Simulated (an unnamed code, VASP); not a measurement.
## TaN in VASP and in the unnamed code

```xyz
2
Lattice="2.9380 0.0000 0.0000 -1.4690 2.5444 0.0000 0.0000 0.0000 2.8830" Properties=species:S:1:pos:R:3 pbc="T T T"
Ta    0.0000    1.7534    1.4901
N     0.0000    0.0000    0.0000
```

Change from the starting cell: all Ta atoms moved -0.075 Å, as atom 1 towards its neighbour atom 2 (N) at 2.226 Å.

Alike in both runs: task single point; functional PBEsol; k mesh 18 × 18 × 16; occupations gaussian, width 0.15 eV; no spin polarisation.

```csv
,VASP,unnamed code
version,VASP 6.6.1,unnamed code
potentials or method,"VASP PAW PBE potentials, release 64 (Ta_pv, N)","scalar-relativistic, plane waves, PAW"
plane-wave cutoff (eV),520,420
valence electrons in the cell,16,18
```

```tsv
	VASP	unnamed code	unnamed code less VASP
gap on the k mesh at the Fermi level (eV)	none	none	-
pressure (GPa)	-3.1	-3.9	-0.79
traceless stress, the component that is largest in VASP (GPa)	0.95	0.94	-0.005
rms of the force components (eV/Å)	0.576	0.571	-0.0043
```

VASP's potentials were made for PBE, not for PBEsol. Atom by atom the forces differ by 0.004 eV/Å (rms over components). A gap of «none» marks a metal or a gap that the smearing closes. VASP's potentials hold 16 valence electrons a cell and the unnamed code's 18, so a difference there can come from the potentials and not from the codes.

Neither program's run includes spin-orbit coupling.

How long it took:

|  | VASP | unnamed code |
| --- | --- | --- |
| wall time | not given | 72 s |
| run on | 1 core | 1 thread |
| processor | Intel Xeon Platinum 8259CL (Skylake/Cascade Lake) | Intel Xeon at 2.5 GHz (Skylake/Cascade Lake) |
| launch command | `mpirun -np 1 vasp_std > vasp.out` | `dft run input.yaml --threads 1 --pin off --max-ram 2560MiB --backend cpu --events-out ev --progress --plain --runs-dir out` |

Each time is that of a single run on a host shared with other jobs, which can slow it. A run may also have computed things that aren't shown. The unnamed code was a development build. These times show the scale of the cost.
